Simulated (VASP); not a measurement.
# Si2Mo (MoSi2 type) (I4/mmm) in VASP: a series of runs, part 2 of 2

VASP 6.6.1. The steps go on from the part before.

### 3 Single point, PBE (8.42 Å³/atom)

Input file INCAR:

```
PREC = Accurate
ENCUT = 520
EDIFF = 1E-6
ISMEAR = -1
SIGMA = 0.1
LREAL = False
LASPH = True
NELM = 60
ALGO = Normal
ISIF = 2
LWAVE = False
LCHARG = False
GGA = PE
NBANDS = 18
```

Input file KPOINTS:

```
regular mesh
0
Gamma
  14 14 14
```

Input file POSCAR:

```
Si2Mo
1.0
   -1.3505726360      1.3505726360      3.4613330050
    1.3505726360     -1.3505726360      3.4613330050
    1.3505726360      1.3505726360     -3.4613330050
Mo Si
1 2
Direct
    0.0000000000      0.0000000000      0.0000000000
    0.3299169406      0.3299169406      0.0000000000
   -0.3299169406     -0.3299169406      0.0000000000
```

Potentials or basis: VASP PAW PBE potentials, release 64 (Mo_sv, Si).

Launch:

```
cat potpaw_PBE.64/Mo_sv/POTCAR potpaw_PBE.64/Si/POTCAR > POTCAR
mpirun -np 1 vasp_std > vasp.out
```

OUTCAR:

```text
PREC = Accurate
   ENCUT = 520
   EDIFF = 1E-6
   ISMEAR = -1
   LREAL = False
   LASPH = True
   NELM = 60
   ISIF = 2
   GGA = PE

 ion  position               nearest neighbor table
   1  0.000  0.000  0.000-   3 2.24   2 2.24   3 2.24   2 2.24   3 2.24   2 2.24   2 2.24   3 2.24
                             2 2.28   3 2.28
   2  0.330  0.330  0.000-   3 2.21   3 2.21   3 2.21   3 2.21   1 2.24   1 2.24   1 2.24   1 2.24
                             1 2.28   3 2.35
   3  0.670  0.670  0.000-   2 2.21   2 2.21   2 2.21   2 2.21   1 2.24   1 2.24   1 2.24   1 2.24
                             1 2.28   2 2.35

  LATTYP: Found a body centered tetragonal cell.
 ALAT       =     2.7011452720
 C/A-ratio  =     2.5628632720

  Lattice vectors:

 A1 = (  -1.3505726360,   1.3505726360,   3.4613330050)
 A2 = (   1.3505726360,  -1.3505726360,   3.4613330050)
 A3 = (   1.3505726360,   1.3505726360,  -3.4613330050)

Analysis of symmetry for initial positions (statically):
=====================================================================
 Subroutine PRICEL returns:
 Original cell was already a primitive cell.

 Routine SETGRP: Setting up the symmetry group for a
 body centered tetragonal supercell.

 Subroutine GETGRP returns: Found 16 space group operations
 (whereof 16 operations were pure point group operations)
 out of a pool of 16 trial point group operations.

The static configuration has the point symmetry D_4h.

Analysis of symmetry for dynamics (positions and initial velocities):
=====================================================================
 Subroutine PRICEL returns:
 Original cell was already a primitive cell.

 Routine SETGRP: Setting up the symmetry group for a
 body centered tetragonal supercell.

 Subroutine GETGRP returns: Found 16 space group operations
 (whereof 16 operations were pure point group operations)
 out of a pool of 16 trial point group operations.

The dynamic configuration has the point symmetry D_4h.

 Subroutine INISYM returns: Found 16 space group operations
 (whereof 16 operations are pure point group operations),
 and found     1 'primitive' translations

----------------------------------------------------------------------------------------

                                     Primitive cell

  volume of cell :      25.2545

  direct lattice vectors                    reciprocal lattice vectors
    -1.350572636  1.350572636  3.461333005     0.000000000  0.370213335  0.144453018
     1.350572636 -1.350572636  3.461333005     0.370213335  0.000000000  0.144453018
     1.350572636  1.350572636 -3.461333005     0.370213335  0.370213335  0.000000000

  length of vectors
     3.953342771  3.953342771  3.953342771     0.397397267  0.397397267  0.523560720

  position of ions in fractional coordinates (direct lattice)
     0.000000000  0.000000000  0.000000000
     0.329916941  0.329916941  0.000000000
     0.670083059  0.670083059  0.000000000

  ion indices of the primitive-cell ions
   primitive index   ion index
                 1           1
                 2           2
                 3           3

----------------------------------------------------------------------------------------

 KPOINTS: regular mesh

Automatic generation of k-mesh.
 Grid dimensions read from file:
 generate k-points for:   14   14   14

 Generating k-lattice:

  Cartesian coordinates                     Fractional coordinates (reciprocal lattice)
     0.000000000  0.026443810  0.010318073     0.071428571  0.000000000 -0.000000000
     0.026443810  0.000000000  0.010318073     0.000000000  0.071428571 -0.000000000
     0.026443810  0.026443810  0.000000000     0.000000000  0.000000000  0.071428571

  Length of vectors
     0.028385519  0.028385519  0.037397194

  Shift w.r.t. Gamma in fractional coordinates (k-lattice)
     0.000000000  0.000000000  0.000000000

 Subroutine IBZKPT returns following result:
 ===========================================

 Found    244 irreducible k-points:

 Following reciprocal coordinates:
            Coordinates               Weight
  0.000000  0.000000  0.000000      1.000000
  0.071429  0.000000 -0.000000      8.000000
  0.142857  0.000000 -0.000000      8.000000
  0.214286  0.000000 -0.000000      8.000000
  0.285714  0.000000 -0.000000      8.000000
  0.357143  0.000000  0.000000      8.000000
[... 16 lines left out ...]
  0.214286  0.142857 -0.000000     16.000000
  0.285714  0.142857 -0.000000     16.000000
 [... further k-points ...]
   k-points           NKPTS =    244   k-points in BZ     NKDIM =    244   number of bands    NBANDS=     18
   number of dos      NEDOS =    301   number of ions     NIONS =      3
   total plane-waves  NPLWV =  27000
   dimension x,y,z NGX =    30 NGY =   30 NGZ =   30
   dimension x,y,z NGXF=    60 NGYF=   60 NGZF=   60
   ions per type =               1   2
   NGX,Y,Z   is equivalent  to a cutoff of  12.62, 12.62, 12.62 a.u.
   NGXF,Y,Z  is equivalent  to a cutoff of  25.23, 25.23, 25.23 a.u.
 SYSTEM =  unknown system
   PREC   = accura    normal or accurate (medium, high low for compatibility)
   ISTART =      0    job   : 0-new  1-cont  2-samecut
   ICHARG =      2    charge: 1-file 2-atom 10-const
   ISPIN  =      1    spin polarized calculation?
   LNONCOLLINEAR =      F non collinear calculations
   LSORBIT =      F    spin-orbit coupling
   LASPH  =      T    aspherical Exc in radial PAW
   ENCUT  =  520.0 eV  38.22 Ry    6.18 a.u.   7.35  7.35  7.35*2*pi/ulx,y,z
   NELM   =     60;   NELMIN=  2; NELMDL= -5     # of ELM steps
   EDIFF  = 0.1E-05   stopping-criterion for ELM
   LREAL  =      F    real-space projection
   EDIFFG = 0.1E-04   stopping-criterion for IOM
   NSW    =      0    number of steps for IOM
   IBRION =     -1    ionic relax: 0-MD 1-quasi-New 2-CG
   NFREE  =      0    steps in history (QN), initial steepest desc. (CG)
   ISIF   =      2    stress and relaxation
   ISYM   =      2    0-nonsym 1-usesym 2-fastsym
   POTIM  = 0.5000    time-step for ionic-motion
   TEBEG  =    0.0;   TEEND  =   0.0 temperature during run
   PSTRESS=    0.0 pullay stress
   NELECT =      22.0000    total number of electrons
   NUPDOWN=      -1.0000    fix difference up-down
   EMIN   =  10.00;   EMAX   =-10.00  energy-range for DOS
   EFERMI =   0.00;   METHOD = LEGACY
   ISMEAR =    -1;   SIGMA  =   0.10  broadening in eV -4-tet -1-fermi 0-gaus
   EFERMI_NEDOS =   21; number of points for ismear=-14 and -15
   IALGO  =     38    algorithm
   IMIX   =      4    mixing-type and parameters
     AMIX     =   0.40;   BMIX     =  1.00
     AMIX_MAG =   1.60;   BMIX_MAG =  1.00
  volume/ion in A,a.u.               =       8.42        56.81
  Fermi-wavevector in a.u.,A,eV,Ry     =   1.563517  2.954619 33.260608  2.444586
  Thomas-Fermi vector in A             =   2.666277
   LORBIT       =      0    0 simple, 1 ext, 2 COOP (PROOUT), +10 PAW based schemes
   GGA     = PE    functional components
   LHFCALC =     F    Hartree Fock is set to
   AEXX    =    0.0000 exact exchange contribution
   IVDW    =     0    specifies the selected vdW correction
   LEPSILON=     F    determine dielectric tensor
   LRPA    =     F    only Hartree local field effects (RPA)
 non-spin polarized calculation
  energy-cutoff  :      520.00
  volume of cell :       25.25
 maximum number of plane-waves:       696
 NGX is ok and might be reduce to    30

 number of electron      21.9999999 magnetization

 Free energy of the ion-electron system (eV)
  ---------------------------------------------------
  ext. energy  EPLUGINS =         0.00000000
  ---------------------------------------------------
  free energy    TOTEN  =       -14.63651042 eV

  energy without entropy =      -14.62791278  energy(sigma->0) =      -14.63221160

 E-fermi :  20.6035     XC(G=0): -14.8059

 val. band max:       20.5873677982   @ k =  -0.4286   0.4286   0.2857
 cond. band min:      20.6802127101   @ k =  -0.3571   0.5000   0.2857
 fundamental gap:      0.0928449119
 Fermi energy:        20.6034974205

 k-point     1 :       0.0000    0.0000    0.0000
  band No.  band energies     occupation
      1     -39.7928      2.00000
      2     -14.5442      2.00000
      3     -13.6991      2.00000
      4     -13.6991      2.00000
      5       3.2404      2.00000
      6      10.9998      2.00000
[... 10 lines left out ...]
     17      28.5765      0.00000
     18      28.5765      0.00000
[... 463 lines left out ...]
 k-point    24 :       0.2857    0.1429   -0.0000
  band No.  band energies     occupation
      1     -39.6567      2.00000
      2     -14.5937      2.00000
      3     -14.4464      2.00000
      4     -13.8872      2.00000
      5       5.9609      2.00000
      6      11.3891      2.00000
[... 10 lines left out ...]
     17      30.6966      0.00000
     18      32.4395      0.00000

 [... further k-points ...]
[... 5 lines left out ...]
  --------------------------------------------------------------------------------------
  -------------------------------------------------------------------------------------
  Total       42.2614517     42.2614517     42.3012692      0.0000000      0.0000000      0.0000000
  in kB     2681.1167512   2681.1167512   2683.6428244      0.0000000      0.0000000      0.0000000
  external PRESSURE =    2681.9587756 kB  Pullay stress =       0.0000000 kB

 VOLUME and BASIS-vectors are now :
 -----------------------------------------------------------------------------
  energy-cutoff  :      520.00
  volume of cell :       25.25
      direct lattice vectors                 reciprocal lattice vectors
    -1.350572636  1.350572636  3.461333005     0.000000000  0.370213335  0.144453018
     1.350572636 -1.350572636  3.461333005     0.370213335  0.000000000  0.144453018
     1.350572636  1.350572636 -3.461333005     0.370213335  0.370213335  0.000000000

 POSITION                                       TOTAL-FORCE (eV/Angst)
 -----------------------------------------------------------------------------------
      0.00000      0.00000      0.00000         0.000000      0.000000     -0.000000
      0.00000      0.00000      2.28390        -0.000000     -0.000000     -0.039008
      0.00000      0.00000      4.63876         0.000000      0.000000      0.039008
 -----------------------------------------------------------------------------------
    total drift:                                0.000000      0.000000     -0.000000

  FREE ENERGIE OF THE ION-ELECTRON SYSTEM (eV)
  ---------------------------------------------------
  free  energy   TOTEN  =       -14.6365104162 eV

  energy  without entropy=      -14.6279127832  energy(sigma->0) =      -14.63221160
```

OSZICAR:

```text
N       E                     dE             d eps       ncg     rms          rms(c)
DAV:   1     0.143192351641E+03    0.14319E+03   -0.11948E+04  8800   0.122E+03
DAV:   2    -0.123666488760E+02   -0.15556E+03   -0.15218E+03 10386   0.330E+02
DAV:   3    -0.153645515415E+02   -0.29979E+01   -0.29814E+01 10714   0.416E+01
DAV:   4    -0.153762587078E+02   -0.11707E-01   -0.11703E-01 10314   0.292E+00
DAV:   5    -0.153763150714E+02   -0.56364E-04   -0.56362E-04 10130   0.207E-01    0.576E+01
DAV:   6    -0.147649193590E+02    0.61140E+00   -0.19552E+00  9498   0.116E+01    0.237E+01
DAV:   7    -0.146537581093E+02    0.11116E+00   -0.11259E-01  9400   0.229E+00    0.881E+00
DAV:   8    -0.146369275393E+02    0.16831E-01   -0.18584E-02  9910   0.113E+00    0.411E-01
DAV:   9    -0.146365610092E+02    0.36653E-03   -0.66670E-04  9664   0.216E-01    0.254E-01
DAV:  10    -0.146365136356E+02    0.47374E-04   -0.16849E-04 10324   0.103E-01    0.844E-02
DAV:  11    -0.146365096199E+02    0.40156E-05   -0.16941E-05  9802   0.339E-02    0.169E-02
DAV:  12    -0.146365104162E+02   -0.79633E-06   -0.41591E-07  5286   0.604E-03
   1 F= -.14636510E+02 E0= -.14632212E+02  d E =-.859763E-02
```

stdout:

```text
POSCAR found type information on POSCAR MoSi
 POSCAR found :  2 types and       3 ions
 scaLAPACK will be used
 LDA part: xc-table for (Slater+PW92), standard interpolation
 POSCAR, INCAR and KPOINTS ok, starting setup
 FFT: planning ... GRIDC
 FFT: planning ... GRID_SOFT
 FFT: planning ... GRID
 WAVECAR not read
 entering main loop
```

It took 88 s on 1 thread of Intel Xeon 6975P-C (Granite Rapids), shared host; peak memory 0.25 GiB.

Results:

```yaml
Free_energy: -14.6365 eV
Pressure: 268.2 GPa
Largest_force: 0.039 eV/Å
Band_gap_on_the_k_mesh: zero (bands 11 and 12 overlap by 2.00 eV)
```

Forces in eV/Å, atoms in the order of the input:
```
Mo   0.000  0.000  0.000
Si   0.000  0.000 -0.039
Si   0.000  0.000  0.039
```

Caveat: the cell stands under pressure.

The gap in the log of VASP goes by the Fermi energy; the results here count the filled bands.